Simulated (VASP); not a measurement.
# Al32N31 (a cell with a defect) in VASP: a series of runs

Runs on Al32N31 (a cell with a defect). Level: PBE. Tasks: single point.

All numbers are computed with VASP 6.6.1; they aren't measurements. Logs are shortened: lines on timing, memory, paths and dates and some standing lists are left out, and cuts for length are marked.

## (1) The cell of the first run

The cell holds a defect, 63 atoms: a = 9.683 Å, b = 9.683 Å, c = 9.683 Å, α = 99.44°, β = 111.90°, γ = 117.58°.

## (2) Single point, PBE (atoms taken out, then relaxed in part)

File INCAR:

```
SYSTEM = Al32N31
ALGO     = Normal         ! electronic algorithm
EDIFF    = 1E-6           ! SCF threshold, eV
ENCUT    = 520            ! plane-wave cutoff, eV
GGA      = PE             ! functional
GGA_COMPAT= .FALSE.      
ISIF     = 2              ! what is computed and relaxed
ISMEAR   = 0              ! smearing method
KPAR     = 2            
LASPH    = .TRUE.         ! aspherical terms in the spheres
LCHARG   = .FALSE.        ! write CHGCAR
LREAL    = Auto         
LWAVE    = .FALSE.        ! write WAVECAR
NBANDS   = 162            ! bands
NCORE    = 2            
NELECT   = 248.0        
NELM     = 120            ! most SCF steps
PREC     = Accurate       ! precision mode
SIGMA    = 0.01           ! smearing width, eV
```

File KPOINTS:

```
Automatic mesh
0
Gamma
  2 2 2
  0.5 0.5 0.5
```

File POSCAR:

```
Al32N31
1.0
    6.2604911354      5.4217443634     -5.0179604231
   -6.2604911354     -5.4217443634     -5.0179604231
   -6.2604911354      5.4217443634      5.0179604231
Al N
32 31
Direct
    0.6618478065      0.2455019459      0.9164906606
    0.9162376806      0.3762758368      0.2964369438
    0.6675871302     -0.0033281455      0.6663435300
    0.9162453260      0.1199489611      0.0401138536
    0.1670092727      0.2509910185      0.4161630548
    0.6667979603      0.7501856377      0.4167559966
    0.4100364933      0.3721235513      0.7866730094
    0.9169586112      0.8752688185      0.7901558492
    0.1678798674      0.0012408940      0.1669926334
    0.6675908822      0.5013984283      0.1710567716
    0.4100265447      0.1235129713      0.5380601579
    0.9169509473      0.6269507049      0.5418336274
    0.2282991311      0.8115531793      0.9169022899
    0.4181189299      0.8768016444      0.2925347727
    0.1678889704      0.5010383194      0.6667881392
    0.4181165029      0.6257294689      0.0414706146
    0.8004122646      0.3343013076      0.6638506757
    0.1037874779      0.4853606112      0.1185760132
    0.8344632116      0.1213597493      0.4563697371
    0.0809416453      0.2480097278      0.8331080406
    0.3367877687      0.3740146438      0.2112446076
    0.8344568794      0.8782300285      0.2132399652
    0.5803459775      0.4984678446      0.5820327742
    0.0818333393     -0.0010566969      0.5830441890
    0.3328494974      0.1338429148      0.9582474469
    0.8004601402      0.6367082648      0.9662541049
    0.5791236771      0.2472730442      0.3276457584
    0.0809469893      0.7479784838      0.3330740416
    0.3328429664      0.8747453002      0.6991531929
    0.5945098914      0.0043052779      0.0903523403
    0.3367861684      0.6256972171      0.4629225434
    0.5791349541      0.7516280288      0.8320190134
    0.2266767306      0.6855901693      0.2927673972
    0.9769513532      0.3099164968      0.6672492036
    0.2266764618      0.4340554562      0.0412327808
    0.4756326081      0.5594478140      0.4163404990
    0.9784648023      0.0606682590      0.4179387224
    0.7245555388      0.6846846309      0.7900046785
    0.2236163034      0.1849761285      0.7899624747
    0.4767917723      0.3107144624      0.1663475157
    0.9769557700      0.8098586964      0.1671846876
    0.7245553123      0.4346998508      0.5400207484
    0.2236164817      0.9338007171      0.5387888805
    0.4651619658      0.0486930476      0.9166183537
    0.7275300573      0.1855135271      0.2946651726
    0.4767908932      0.8105907152      0.6662318550
    0.7275355114      0.9330160499      0.0421729129
    0.6398362995      0.1824499116      0.7092664848
    0.8884450456      0.3061638898      0.0824231934
    0.6430843855      0.9352688014      0.4585825171
    0.8921565823      0.0583883207      0.8331731444
    0.1428636185      0.1847858303      0.2078381983
    0.6430843640      0.6846495826      0.2079598441
    0.3919745656      0.3094636640      0.5826616727
    0.8918110977      0.8086416679      0.5833102134
    0.1429775689      0.9374643376      0.9586929039
    0.6398311179      0.4307174558      0.9575291092
    0.3926490237      0.0594537300      0.3331326151
    0.8921570781      0.5591343145      0.3339150636
    0.1429804086      0.6844339058      0.7056691215
    0.3967182500      0.8111090731      0.0857610447
    0.1428637887      0.4351737094      0.4582199504
    0.3926558208      0.5596695260      0.8333533145
```

Potentials or basis: VASP PAW PBE potentials, release 64 (Al, N).

Started as:

```console
> cat potpaw_PBE.64/Al/POTCAR potpaw_PBE.64/N/POTCAR > POTCAR
> mpirun -np 4 vasp_std > vasp.out
```

OUTCAR:

```text
SYSTEM = Al32N31
   EDIFF = 1E-6
   ENCUT = 520
   GGA = PE
   ISIF = 2
   ISMEAR = 0
   LASPH = .TRUE.
   LREAL = Auto
   NELECT = 248.0
   NELM = 120
   PREC = Accurate

 ion  position               nearest neighbor table
   1  0.662  0.246  0.916-  48 1.90  57 1.90  49 1.90  44 1.98  25 3.07  29 3.07  30 3.07   3 3.16
                            10 3.16   7 3.16  11 3.16   2 3.17   4 3.17  26 3.26  17 3.26  18 3.26
   2  0.916  0.376  0.296-  59 1.89  62 1.89  45 1.90  49 1.94  18 2.92  30 3.05  27 3.06  28 3.08
                            19 3.08  15 3.10  12 3.10  31 3.12  10 3.12   5 3.13   1 3.17   4 3.21
   3  0.668  0.997  0.666-  51 1.89  46 1.89  50 1.89  48 1.94  17 2.92  32 3.05  29 3.06  31 3.06
                            20 3.07   8 3.10   6 3.10  19 3.11   4 3.12  14 3.13   1 3.16  11 3.21
   4  0.916  0.120  0.040-  51 1.89  52 1.89  47 1.90  49 1.94  18 2.92  30 3.05  32 3.06  20 3.08
                            22 3.08   9 3.10   8 3.10  21 3.12   3 3.12   5 3.13   1 3.17   2 3.21
   5  0.167  0.251  0.416-  54 1.90  52 1.90  62 1.90  37 1.91  23 3.07  19 3.07  22 3.07  21 3.07
                            31 3.08  11 3.09   7 3.09  24 3.11   9 3.13  15 3.13   4 3.13   2 3.13
   6  0.667  0.750  0.417-  55 1.90  53 1.91  50 1.91  36 1.91  19 3.06  22 3.06  24 3.08  21 3.09
                            31 3.09  23 3.10  10 3.10   3 3.10  12 3.12   8 3.12  16 3.13  14 3.13
   7  0.410  0.372  0.787-  54 1.88  39 1.89  63 1.90  57 1.95  26 2.92  25 3.04  24 3.07  20 3.08
                            23 3.08   5 3.09  15 3.09  11 3.11  32 3.12  16 3.13   1 3.16  10 3.21
   8  0.917  0.875  0.790-  55 1.89  51 1.90  56 1.90  38 1.92  24 3.07  20 3.07  25 3.09   3 3.10
                             4 3.10  12 3.11  23 3.11   6 3.12  32 3.13  26 3.14   9 3.14  13 3.19
   9  0.168  0.001  0.167-  58 1.90  56 1.90  52 1.90  41 1.92  27 3.05  21 3.06  11 3.09   4 3.10
                            25 3.11  28 3.11  22 3.12  14 3.13   5 3.13  26 3.14   8 3.14  13 3.19
  10  0.668  0.501  0.171-  59 1.89  40 1.89  53 1.89  57 1.94  26 2.92  27 3.05  25 3.06  21 3.06
                            28 3.07  12 3.10   6 3.10  22 3.11   2 3.12  16 3.13   1 3.16   7 3.21
  11  0.410  0.124  0.538-  54 1.88  43 1.89  58 1.90  48 1.95  17 2.92  29 3.04  24 3.07  28 3.08
                            23 3.08   5 3.09   9 3.09   7 3.11  27 3.12  14 3.13   1 3.16   3 3.21
  12  0.917  0.627  0.542-  55 1.89  59 1.90  60 1.90  42 1.92  24 3.07  28 3.07  29 3.09  10 3.10
                             2 3.10   8 3.11  23 3.11   6 3.12  27 3.13  17 3.14  15 3.14  13 3.19
  13  0.228  0.812  0.917-  61 1.83  56 1.83  60 1.83  44 2.38  30 2.70  25 2.70  29 2.70   9 3.19
                            15 3.19   8 3.19  12 3.19  14 3.19  16 3.19
  14  0.418  0.877  0.293-  58 1.90  50 1.90  61 1.90  33 1.92  27 3.07  19 3.09  30 3.10  28 3.12
                            31 3.13   3 3.13   9 3.13   6 3.13  11 3.13  18 3.14  16 3.14  13 3.19
  15  0.168  0.501  0.667-  63 1.90  60 1.90  62 1.90  34 1.92  32 3.05  31 3.06   7 3.09   2 3.10
                            29 3.11  20 3.11  19 3.12  16 3.13   5 3.13  17 3.14  12 3.14  13 3.19
  16  0.418  0.626  0.041-  63 1.90  53 1.90  61 1.90  35 1.92  32 3.07  22 3.09  30 3.10  20 3.12
                            21 3.13  10 3.13  15 3.13   6 3.13   7 3.13  18 3.14  14 3.14  13 3.19
  17  0.800  0.334  0.664-  42 1.82  34 1.82  48 1.84  27 2.85  19 2.86   3 2.92  11 2.92  12 3.14
                            15 3.14  23 3.16  20 3.16   1 3.26
  18  0.104  0.485  0.119-  33 1.82  35 1.82  49 1.84  31 2.85  21 2.85   2 2.92   4 2.92  16 3.14
                            14 3.14  28 3.16  20 3.16   1 3.26
  19  0.834  0.121  0.456-  37 1.87  45 1.90  50 1.91  34 1.94  17 2.86  22 3.04  30 3.06   6 3.06
                             5 3.07   2 3.08  14 3.09  24 3.09   3 3.11  15 3.12  20 3.14  27 3.19
  20  0.081  0.248  0.833-  39 1.89  51 1.90  34 1.90  35 1.91  25 3.06   3 3.07   8 3.07   4 3.08
                             7 3.08  15 3.11  16 3.12  24 3.13  19 3.14  18 3.16  17 3.16  21 3.16
  21  0.337  0.374  0.211-  40 1.88  36 1.89  52 1.91  35 1.94  18 2.85  10 3.06  25 3.06   9 3.06
                            27 3.07   5 3.07  23 3.09   6 3.09   4 3.12  16 3.13  31 3.15  20 3.16
  22  0.834  0.878  0.213-  37 1.87  47 1.90  53 1.91  41 1.94  26 2.86  19 3.04  30 3.06   6 3.06
[... 17 lines left out ...]
  31  0.337  0.626  0.463-  46 1.88  36 1.89  62 1.91  33 1.94  18 2.85   3 3.06  29 3.06  15 3.06
                            32 3.07   5 3.08  23 3.09   6 3.09   2 3.12  14 3.13  21 3.15  28 3.16
  32  0.579  0.752  0.832-  46 1.88  47 1.90  63 1.91  38 1.94  26 2.85   3 3.05  15 3.05   4 3.06
                            31 3.07  16 3.07  29 3.10  30 3.11   7 3.12   8 3.13  23 3.16  22 3.18
  33  0.227  0.686  0.293-  18 1.82  28 1.91  14 1.92  31 1.94
  34  0.977  0.310  0.667-  17 1.82  20 1.90  15 1.92  19 1.94
  35  0.227  0.434  0.041-  18 1.82  20 1.91  16 1.92  21 1.94
  36  0.476  0.559  0.416-  31 1.89  21 1.89  23 1.90   6 1.91
  37  0.978  0.061  0.418-  19 1.87  22 1.87  24 1.89   5 1.91
  38  0.725  0.685  0.790-  26 1.82  23 1.91   8 1.92  32 1.94
  39  0.224  0.185  0.790-  25 1.87   7 1.89  20 1.89  24 1.90
  40  0.477  0.311  0.166-  25 1.87  27 1.88  21 1.88  10 1.89
[... 254 lines left out ...]
   ISTART =      0    job   : 0-new  1-cont  2-samecut
   ICHARG =      2    charge: 1-file 2-atom 10-const
   ISPIN  =      1    spin polarized calculation?
   LNONCOLLINEAR =      F non collinear calculations
   LSORBIT =      F    spin-orbit coupling
   LASPH  =      T    aspherical Exc in radial PAW
   ENCUT  =  520.0 eV  38.22 Ry    6.18 a.u.  18.00 18.00 18.00*2*pi/ulx,y,z
   NELM   =    120;   NELMIN=  2; NELMDL= -5     # of ELM steps
   EDIFF  = 0.1E-05   stopping-criterion for ELM
   LREAL  =      T    real-space projection
   EDIFFG = 0.1E-04   stopping-criterion for IOM
   NSW    =      0    number of steps for IOM
   IBRION =     -1    ionic relax: 0-MD 1-quasi-New 2-CG
   NFREE  =      0    steps in history (QN), initial steepest desc. (CG)
   ISIF   =      2    stress and relaxation
   ISYM   =      2    0-nonsym 1-usesym 2-fastsym
   POTIM  = 0.5000    time-step for ionic-motion
   TEBEG  =    0.0;   TEEND  =   0.0 temperature during run
   PSTRESS=    0.0 pullay stress
   NELECT =     248.0000    total number of electrons
   NUPDOWN=      -1.0000    fix difference up-down
   EMIN   =  10.00;   EMAX   =-10.00  energy-range for DOS
   EFERMI =   0.00;   METHOD = LEGACY
   ISMEAR =     0;   SIGMA  =   0.01  broadening in eV -4-tet -1-fermi 0-gaus
   EFERMI_NEDOS =   21; number of points for ismear=-14 and -15
   IALGO  =     38    algorithm
   IMIX   =      4    mixing-type and parameters
     AMIX     =   0.40;   BMIX     =  1.00
     AMIX_MAG =   1.60;   BMIX_MAG =  1.00
  volume/ion in A,a.u.               =      10.81        72.98
  Fermi-wavevector in a.u.,A,eV,Ry     =   1.168908  2.208917 18.590279  1.366347
  Thomas-Fermi vector in A             =   2.305389
   LORBIT       =      0    0 simple, 1 ext, 2 COOP (PROOUT), +10 PAW based schemes
   GGA     = PE    functional components
   LHFCALC =     F    Hartree Fock is set to
   AEXX    =    0.0000 exact exchange contribution
   IVDW    =     0    specifies the selected vdW correction
   LEPSILON=     F    determine dielectric tensor
   LRPA    =     F    only Hartree local field effects (RPA)
 non-spin polarized calculation
 Gauss-broadening in eV      SIGMA  =   0.01
  energy-cutoff  :      520.00
  volume of cell :      681.29
 maximum number of plane-waves:     18381
   NGX = 37   NGY = 37   NGZ = 37

 number of electron     248.0000009 magnetization

 Free energy of the ion-electron system (eV)
  ---------------------------------------------------
  ext. energy  EPLUGINS =         0.00000000
  ---------------------------------------------------
  free energy    TOTEN  =      -485.43035145 eV

  energy without entropy =     -485.43035145  energy(sigma->0) =     -485.43035145

 E-fermi :   5.8643     XC(G=0): -10.6666

 val. band max:        5.7575707696   @ k =  -0.2500   0.2500   0.2500
 cond. band min:       7.7947922476   @ k =  -0.2500  -0.2500   0.2500
 fundamental gap:      2.0372214780
 Fermi energy:         5.8643212865

 k-point     1 :       0.2500    0.2500    0.2500
  band No.  band energies     occupation
      1      -8.7504      2.00000
      2      -8.6415      2.00000
      3      -8.6191      2.00000
      4      -8.5973      2.00000
      5      -7.8809      2.00000
      6      -7.8124      2.00000
[... 545 lines left out ...]
    135      11.6204      0.00000
    136      11.8103      0.00000
 [bands above 136 left out]

------------------------ aborting loop because EDIFF is reached ----------------------------------------

  FORCE on cell =-STRESS in cart. coord.  units (eV):
  Direction    XX          YY          ZZ          XY          YZ          ZX
  --------------------------------------------------------------------------------------
  -------------------------------------------------------------------------------------
  Total      -19.9940533    -19.4688709    -23.8336421      0.0028343      0.0217612      0.0017586
  in kB      -47.0193653    -45.7843111    -56.0488017      0.0066654      0.0511751      0.0041356
  external PRESSURE =     -49.6174927 kB  Pullay stress =       0.0000000 kB

 VOLUME and BASIS-vectors are now :
 -----------------------------------------------------------------------------
  energy-cutoff  :      520.00
  volume of cell :      681.29
      direct lattice vectors                 reciprocal lattice vectors
     6.260491135  5.421744363 -5.017960423     0.000000000  0.092221242 -0.099642077
    -6.260491135 -5.421744363 -5.017960423    -0.079865939  0.000000000 -0.099642077
    -6.260491135  5.421744363  5.017960423    -0.079865939  0.092221242  0.000000000

 POSITION                                       TOTAL-FORCE (eV/Angst)
 -----------------------------------------------------------------------------------
     -3.13115      7.22630      0.04587        -0.000335     -0.001114     -0.007064
      1.52459      4.53474     -4.99827        -0.003248      0.000890      0.000899
     -6.23187      1.82853     -5.00750         0.004221      0.004371     -0.001512
      4.73407      4.53480     -4.99829         0.002673      0.000202     -0.000381
     -3.13115      1.80100     -0.00922         0.000088      0.001169      0.002981
     -3.13115      1.80744     -5.01910        -0.000687     -0.003298      0.006130
[... 55 lines left out ...]
     -4.69869      0.89952     -0.60124         0.000787      0.000070     -0.001190
     -6.26279      3.61272     -0.59700        -0.001374      0.001606     -0.003088
 -----------------------------------------------------------------------------------
    total drift:                                0.003165     -0.010604     -0.010345

  FREE ENERGIE OF THE ION-ELECTRON SYSTEM (eV)
  ---------------------------------------------------
  free  energy   TOTEN  =      -485.4303514491 eV

  energy  without entropy=     -485.4303514491  energy(sigma->0) =     -485.43035145
```

It took 8.3 min on 4 MPI ranks of AMD EPYC 7R43 (Zen 3), shared host; peak memory 0.52 GiB.

What came out:

| Item | Value |
| --- | --- |
| Free energy | -485.4304 eV |
| Largest force | 0.013 eV/Å |

Forces in eV/Å, atoms in the order of the input:
```
Al   0.000 -0.001 -0.007
Al  -0.003  0.001  0.001
Al   0.004  0.004 -0.002
Al   0.003  0.000  0.000
Al   0.000  0.001  0.003
Al  -0.001 -0.003  0.006
Al   0.003 -0.006 -0.001
Al  -0.002  0.007  0.005
Al   0.005 -0.004  0.004
Al  -0.004  0.005 -0.001
Al  -0.002 -0.004 -0.001
Al   0.003  0.009  0.005
Al   0.001 -0.001 -0.008
Al   0.010 -0.006  0.002
Al  -0.005 -0.005  0.004
Al  -0.011 -0.007  0.002
Al   0.007 -0.004  0.000
Al   0.002  0.006  0.004
Al  -0.006 -0.002  0.000
Al   0.000 -0.005 -0.003
Al  -0.005  0.001  0.000
Al   0.004 -0.002  0.001
Al   0.001 -0.001 -0.005
Al   0.001  0.003  0.001
Al   0.007  0.007  0.007
Al  -0.009 -0.007  0.003
Al  -0.001  0.001  0.000
Al  -0.002 -0.004 -0.002
Al  -0.008  0.009  0.007
Al   0.000 -0.005  0.008
Al   0.006  0.002  0.001
Al   0.002  0.000  0.000
N   -0.009  0.000 -0.003
N    0.004  0.005 -0.003
N    0.009  0.000 -0.002
N    0.000  0.004  0.002
N    0.000 -0.001 -0.001
N    0.006 -0.003 -0.001
N   -0.001  0.001 -0.002
N    0.005 -0.004 -0.003
N   -0.002  0.006 -0.002
N   -0.007 -0.005  0.000
N    0.001  0.001 -0.002
N    0.000  0.001  0.001
N    0.005 -0.001 -0.005
N   -0.004 -0.003 -0.003
N   -0.005 -0.002 -0.005
N   -0.003  0.000  0.007
N    0.000 -0.002  0.008
N    0.000  0.003 -0.001
N   -0.003  0.000 -0.005
N   -0.001  0.000 -0.002
N   -0.001  0.003 -0.001
N    0.000  0.000 -0.004
N   -0.001  0.002 -0.006
N   -0.005 -0.004  0.001
N    0.004  0.002  0.004
N    0.001  0.002 -0.003
N    0.003 -0.001 -0.005
N    0.005 -0.005  0.001
N    0.000  0.008  0.003
N    0.001  0.000 -0.001
N   -0.001  0.002 -0.003
```

Caveat: the cell carries a net charge on a neutralising background, which shifts energy and pressure; the cell differs from its parent crystal (atoms taken out, then relaxed in part); the cell is charged against a uniform background, so pressure and absolute levels hang on convention.

(Part 1 of 2 ends here.)
